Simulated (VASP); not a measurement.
Runs of VASP 6.6.1 on P. The structure is that of space group Im-3m (No. 229), or close to it. The cells are those of the table. This isn't the form of P at room conditions, which is orthorhombic.

```csv
level,potentials or basis,cell,gap on the mesh (eV),pressure (GPa)
LDA,"VASP PAW LDA potentials, release 64 (P)","a = 1.995 Å, angles 109.5°, 1 atom",none,431.7
PBEsol,"VASP PAW PBE potentials, release 64 (P)","a = 1.995 Å, angles 109.5°, 1 atom",none,448.8
LDA,"VASP PAW LDA potentials, release 64 (P)","a = 2.196 Å, angles 109.5°, 1 atom",none,(a)
LDA,"VASP PAW LDA potentials, release 64 (P)","a = 2.604 Å, angles 109.5°, 1 atom",none,-0.2
```

Alike in all rows: task single point; no spin polarisation; k mesh 17 × 17 × 17; smearing fermi-dirac 0.05 eV.

**Question.** Estimate the missing entries.

**Answer.** (a) 154.6.

Caveats: an odd number of electrons without spin polarisation forces a metal; a magnetic or distorted state may lie lower; the cell stands under pressure (at least some runs); the PAW data sets were made with another functional, which shifts forces and pressure a little (at least some runs).

A gap of «none» marks levels without a gap at the run's occupations.

Wall time of the runs: PBEsol single point, 6.9 s; LDA single point (3 runs), 3.4 to 9.4 s each. They ran on one MPI rank of Intel Xeon (Emerald Rapids) or Intel Xeon 8481C. Launch command: `mpirun -np 1 vasp_std > vasp.out`. The times give a sense of scale, and aren't a controlled comparison. The hosts were shared with other jobs.
